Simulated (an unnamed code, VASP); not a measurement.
## Two plane-wave programs on Cs5I2

```
CELL_PARAMETERS angstrom
7.98564 0.00000 0.00000
-3.99282 6.91577 0.00000
0.00000 0.00000 12.38330
ATOMIC_POSITIONS crystal
Cs 0.33333 0.66667 0.29275
Cs 0.33333 0.66667 0.70725
Cs 0.66667 0.33333 0.70725
Cs 0.66667 0.33333 0.29275
Cs 0.00000 0.00000 0.00000
I 0.33333 0.66667 0.00000
I 0.66667 0.33333 0.00000
```

Alike in both runs: functional PBE; k mesh 6 × 6 × 4; occupations gaussian, width 0.1 eV; no spin polarisation.

The unnamed code relaxed the structure, and its values are those at the end. VASP's run is a single point on that final structure, the one shown.

|  | VASP | unnamed code |
| --- | --- | --- |
| version | VASP 6.6.1 | unnamed code |
| potentials or method | VASP PAW PBE potentials, release 64 (Cs_sv, I) | scalar-relativistic, plane waves, PAW |
| plane-wave cutoff (eV) | 520 | 420 |
| valence electrons in the cell | 59 | 79 |

|  | VASP | unnamed code | unnamed code less VASP |
| --- | --- | --- | --- |
| gap on the k mesh at the Fermi level (eV) | none | none | - |
| pressure (GPa) | 0.0 | 0.0 | 0.00 |
| rms of the force components (eV/Å) | 0.004 | 0.000 | -0.0032 |

A gap of «none» marks a metal or a gap that the smearing closes. VASP's potentials hold 59 valence electrons a cell and the unnamed code's 79, so a difference there can come from the potentials and not from the codes.

Spin-orbit coupling is off throughout.

Run times:

|  | unnamed code | VASP |
| --- | --- | --- |
| wall time | 184 s | not given |
| run on | 1 thread | 1 core |
| processor | Intel Xeon Platinum 8259CL (Skylake/Cascade Lake) | AMD EPYC 9R45 (Zen 5) |
| launch command | `dft run input.yaml --threads 1 --pin off --max-ram 2560MiB --backend cpu --events-out ev --progress --plain --runs-dir out` | `mpirun -np 1 vasp_std > vasp.out` |

Each time is that of a single run on a host shared with other jobs, which can slow it. The unnamed code's time covers its whole relaxation, of 4 steps. The unnamed code was a development build. These times show the scale of the cost.
